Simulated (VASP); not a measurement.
CoO, 2 atoms in the cell. The structure is cubic, space group Fm-3m (No. 225). Conventional cell: a = 4.140 Å, b = 4.140 Å, c = 4.140 Å, α = 90.00°, β = 90.00°, γ = 90.00°. Within 2.7 Å of Co (site symmetry m-3m) lie 6 O at 2.07 Å. Within 2.7 Å of O (site symmetry m-3m) lie 6 Co at 2.07 Å. 

| Item | Value |
| --- | --- |
| Program | VASP 6.6.1 |
| Task | single point |
| Functional | LDA |
| Potentials or basis | VASP PAW LDA potentials, release 64 (Co_sv, O_h) |
| Cutoff | 1340 eV |
| k mesh | 10 × 10 × 10 |
| Occupations | gaussian, width 0.05 eV |
| Spin | collinear spin, ferromagnetic start |
| Starting moments | [2.79, 0.31] μB |
| Hubbard terms | Co d U = 3.3 eV |
| Dipole correction | no |
| Further INCAR settings | ALGO = Normal; EDIFF = 1e-06; NBANDS = 22 |

Potentials or basis: VASP PAW LDA potentials, release 64 (Co_sv, O_h).

The run is started by

```sh
$ cat potpaw_LDA.64/Co_sv/POTCAR potpaw_LDA.64/O_h/POTCAR > POTCAR
$ mpirun -np 1 vasp_std > vasp.out
```

Hardware: 1 thread of Intel(R) Xeon(R) 6975P-C (Granite Rapids), with other jobs on the host.

Task: How long does it take, and how much memory?

Result: Run time: 60 s on 1 thread of Intel(R) Xeon(R) 6975P-C (Granite Rapids), with other jobs on the host, peak memory 0.25 GiB. Counts: scf iterations 14, k points 47.
